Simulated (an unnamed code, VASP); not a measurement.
Two plane-wave programs on MoS2

```xyz
3
Lattice="3.1920 0.0000 0.0000 -1.5960 2.7644 0.0000 0.0000 0.0000 6.8837" Properties=species:S:1:pos:R:3 pbc="T T T"
Mo    0.0000    0.0000    0.0000
S     0.0000    1.8429    1.5849
S     1.5960    0.9215    5.2987
```

Alike in both runs: task electric field gradients; functional PBE; k mesh 11 × 11 × 6; occupations fermi-dirac, width 0.03 eV; no spin polarisation.

|  | VASP | unnamed code |
| --- | --- | --- |
| version | VASP 6.6.1 | unnamed code |
| potentials or method | VASP PAW PBE potentials, release 64 (Mo_sv, S) | PAW with the unnamed code's default frozen-core files, scalar-relativistic |
| plane-wave cutoff (eV) | 520 | 420 |
| valence electrons in the cell | 26 | 26 |

|  | VASP | unnamed code | unnamed code less VASP |
| --- | --- | --- | --- |
| pressure (GPa) | -0.1 | 0.0 | +0.10 |
| rms of the force components (eV/Å) | 0.003 | 0.000 | -0.0030 |
| size of Vzz on the site where it differs most (V/Å²) | 94.1 | 99.1 | +4.97 |

Atom by atom the forces differ by 0.004 eV/Å (rms over components). The functional is the same, so the differences come from potentials, cutoffs and numerics.

How long it took:

|  | VASP | unnamed code |
| --- | --- | --- |
| wall time | not given | 38 s |
| run on | 1 core | 1 thread |
| processor | AMD EPYC 7R13 | Intel Xeon Platinum 8259CL (Skylake/Cascade Lake) |
| launch command | `mpirun -np 1 vasp_std > vasp.out` | `dft run input.yaml --threads 1 --pin off --max-ram 3072MiB --backend cpu --events-out ev --progress --plain --runs-dir out` |

Each run was timed once on a shared host, so it is rough. A time includes anything else that the run computed. The unnamed code was a development build. These times show the scale of the cost.
